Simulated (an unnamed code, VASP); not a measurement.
Two plane-wave programs on Si

```
Si
1.0
     0.00000    2.70087    2.70087
     2.70087    0.00000    2.70087
     2.70087    2.70087    0.00000
Si
2
Direct
  0.00000 0.00000 0.00000
  0.25000 0.25000 0.25000
```

Alike in both runs: functional LDA; k mesh 8 × 8 × 8; occupations gaussian, width 0.02 eV; no spin polarisation.

The unnamed code relaxed the structure, and its values are those at the end. VASP's run is a single point on that final structure, the one shown.

|  | VASP | unnamed code |
| --- | --- | --- |
| version | VASP 6.6.1 | unnamed code |
| potentials or method | VASP PAW LDA potentials, release 64 (Si), cutoff 500 eV | scalar-relativistic, plane waves, PAW |
| valence electrons in the cell | 8 | 8 |

VASP gave:

| Item | Value |
| --- | --- |
| gap on the k mesh at the Fermi level (eV) | 0.49 |
| least direct gap on the mesh (eV) | 2.53 |
| pressure (GPa) | 0.1 |

Task: Estimate the unnamed code's values.

Result: gap on the k mesh at the Fermi level (eV): 0.49; least direct gap on the mesh (eV): 2.53; pressure (GPa): 0.0.

LDA's correlation is that of Perdew and Zunger in VASP and of Perdew and Wang (1992) in the unnamed code.

Cost of the runs:

|  | unnamed code | VASP |
| --- | --- | --- |
| wall time | 5.8 s | not given |
| run on | 2 threads | 1 core |
| processor | Intel Xeon at 2.3 GHz | Intel Xeon Platinum 8375C (Ice Lake) |
| launch command | `dft run input.yaml --threads 2 --pin off --max-ram 6144MiB --backend cpu --events-out ev --progress --plain --runs-dir out` | `mpirun -np 1 vasp_std > vasp.out` |

Each time is that of a single run on a shared host, so it is rough. The unnamed code's time covers its whole relaxation, of 4 steps. The unnamed code was a development build. These times show the scale of the cost.
